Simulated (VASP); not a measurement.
TiWSe2S2 (an interface model): single point with PBEsol+D4

The system is TiWSe2S2 (an interface model).

```
CELL_PARAMETERS angstrom
3.29362 0.00000 0.00000
-1.64681 2.85236 0.00000
0.00000 0.00000 24.42000
ATOMIC_POSITIONS crystal
Se 0.66667 0.33333 0.31358
Se 0.66667 0.33333 0.44973
W 0.33333 0.66667 0.38163
S 0.33333 0.66667 0.56940
S 0.00000 0.00000 0.68773
Ti 0.66667 0.33333 0.62865
```

| Quantity | Value |
| --- | --- |
| Program | VASP 6.6.1 |
| Task | single point |
| Functional | PBEsol |
| Dispersion | D4 |
| Potentials or basis | VASP PAW PBE potentials, release 64 (Se, W_sv, S, Ti_sv) |
| Cutoff | 400 eV |
| k mesh | 12 × 12 × 1 |
| Occupations | gaussian, width 0.04 eV |
| Spin | no spin polarisation |

| Item | Value |
| --- | --- |
| Largest force | 0.060 eV/Å |
| Band gap on the k mesh | zero (bands 25 and 26 overlap by 0.37 eV) |
| Dispersion energy per atom | -0.193 eV |

Forces on the atoms (eV/Å):
```
Se   0.000  0.000 -0.059
Se   0.000  0.000  0.060
W    0.000  0.000  0.000
S    0.000  0.000 -0.024
S    0.000  0.000  0.023
Ti   0.000  0.000  0.000
```

Levels at points of the mesh, in eV from the Fermi level:
```
           k point  band 21  band 22  band 23  band 24  band 25  band 26  band 27  band 28  band 29  band 30
(0.00, 0.00, 0.00)    -1.21    -1.20    -0.05     0.34     0.34     0.64     0.64     1.22     3.03     3.03
(0.50, 0.00, 0.00)    -2.14    -1.96    -1.19    -0.97    -0.86    -0.03     1.89     2.35     2.46     2.86
```

Wall time 5 min on 1 thread of Intel Xeon 8481C, with other jobs on the host, peak memory 0.36 GiB.

Caveat: the PAW data sets were made with another functional, which shifts forces and pressure a little; spin-orbit coupling is left out, which moves the levels of the heavy elements.
